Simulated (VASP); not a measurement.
Input of a VASP 6.6.1 run:

File INCAR:

```
PREC = Accurate ; ENCUT = 500
EDIFF = 1E-6 ; ISMEAR = 0
SIGMA = 0.1 ; LREAL = F
LASPH = T ; NELM = 120
ALGO = Normal ; ISIF = 2
LWAVE = F ; LCHARG = F
GGA = PS ; NBANDS = 13
GGA_COMPAT = F
```

KPOINTS

```
Automatic mesh
0
Gamma
  18 18 18
```

The input POSCAR:

```
Mo
1.0
   -1.5646440366      1.5646440366      1.5646440366
    1.5646440366     -1.5646440366      1.5646440366
    1.5646440366      1.5646440366     -1.5646440366
Mo
1
Direct
    0.0000000000      0.0000000000      0.0000000000
```

Potentials or basis: VASP PAW PBE potentials, release 64 (Mo_sv).

Command:

```bash
$ cat potpaw_PBE.64/Mo_sv/POTCAR > POTCAR
$ mpirun -np 1 vasp_std > vasp.out
```

(1) Predict the band gap on the k mesh.

(2) What does it give for the pressure?

## Answers

(1) zero (bands 7 and 8 overlap by 5.53 eV).

(2) 0.6 GPa.

Caveat: the PAW data sets were made with another functional, which shifts forces and pressure a little.

Run time: the PBEsol single point behind this needed 28 s (wall time) on one MPI rank of Intel Xeon 8481C. The host was shared with other jobs.
